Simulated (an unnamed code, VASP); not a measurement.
# KBa: VASP beside the unnamed code

File INCAR:

```
PREC = Accurate ; ENCUT = 520
EDIFF = 1E-6 ; ISMEAR = 0
SIGMA = 0.1 ; LREAL = False
LASPH = True ; NELM = 100
ALGO = Normal ; ISIF = 2
LWAVE = False ; LCHARG = False
GGA = PE ; NBANDS = 38
```

File KPOINTS:

```
regular mesh
0
Gamma
  3 3 4
```

The input POSCAR:

```
KBa
1.0
    6.7273676932      0.0000000000      0.0000000000
   -3.3636838466      5.8260713229      0.0000000000
    0.0000000000      0.0000000000      5.4277625706
K Ba
3 3
Direct
    0.5000000000      0.0000000000      0.0000000000
    0.5000000000      0.5000000000      0.0000000000
    0.0000000000      0.5000000000      0.0000000000
    0.0000000000      0.0000000000      0.0000000000
    0.3333333333      0.6666666667      0.5000000000
    0.6666666667      0.3333333333      0.5000000000
```

Input for the unnamed code:

```yaml
crystal:
  lattice:
    - [6.7273676932, 0.0, 0.0]
    - [-3.3636838466, 5.8260713229, 0.0]
    - [0.0, 0.0, 5.4277625706]
  atoms:
    - { symbol: K, position: [0.5, 0.0, 0.0] }
    - { symbol: K, position: [0.5, 0.5, 0.0] }
    - { symbol: K, position: [0.0, 0.5, 0.0] }
    - { symbol: Ba, position: [0.0, 0.0, 0.0] }
    - { symbol: Ba, position: [0.3333333333, 0.6666666667, 0.5] }
    - { symbol: Ba, position: [0.6666666667, 0.3333333333, 0.5] }
basis:
  ecutwfc: 420
kpoints:
  mp_grid: { grid: [3, 3, 4] }
hamiltonian:
  xc: pbe
scf:
  occupations: { method: gaussian, width: 0.1 }
  lower_state_search: "off"
output:
  forces: true
  stress: true
  eigenvalues: true
```

Alike in both runs: task single point; functional PBE; k mesh 3 × 3 × 4; occupations gaussian, width 0.1 eV; no spin polarisation.

|  | VASP | unnamed code |
| --- | --- | --- |
| version | VASP 6.6.1 | unnamed code |
| potentials or method | VASP PAW PBE potentials, release 64 (K_sv, Ba_sv) | scalar-relativistic, plane waves, PAW |
| plane-wave cutoff (eV) | 520 | 420 |
| valence electrons in the cell | 57 | 57 |

```csv
,VASP,unnamed code,unnamed code less VASP
gap on the k mesh at the Fermi level (eV),none,none,-
pressure (GPa),11.6,11.4,-0.25
"traceless stress, the component that is largest in VASP (GPa)",-0.86,-0.87,-0.015
```

A gap of «none» marks a metal or a gap that the smearing closes.

Spin-orbit coupling is off throughout.

Time and hardware:

- unnamed code: 4.8 s of wall time on 1 thread of an Arm Neoverse V1, started by `dft run input.yaml --threads 1 --pin off --max-ram 2560MiB --backend cpu --events-out ev --progress --plain --runs-dir out`.

Each run was timed once on a host shared with other jobs, which can slow it. A run may also have computed things that aren't shown. The unnamed code was a development build.
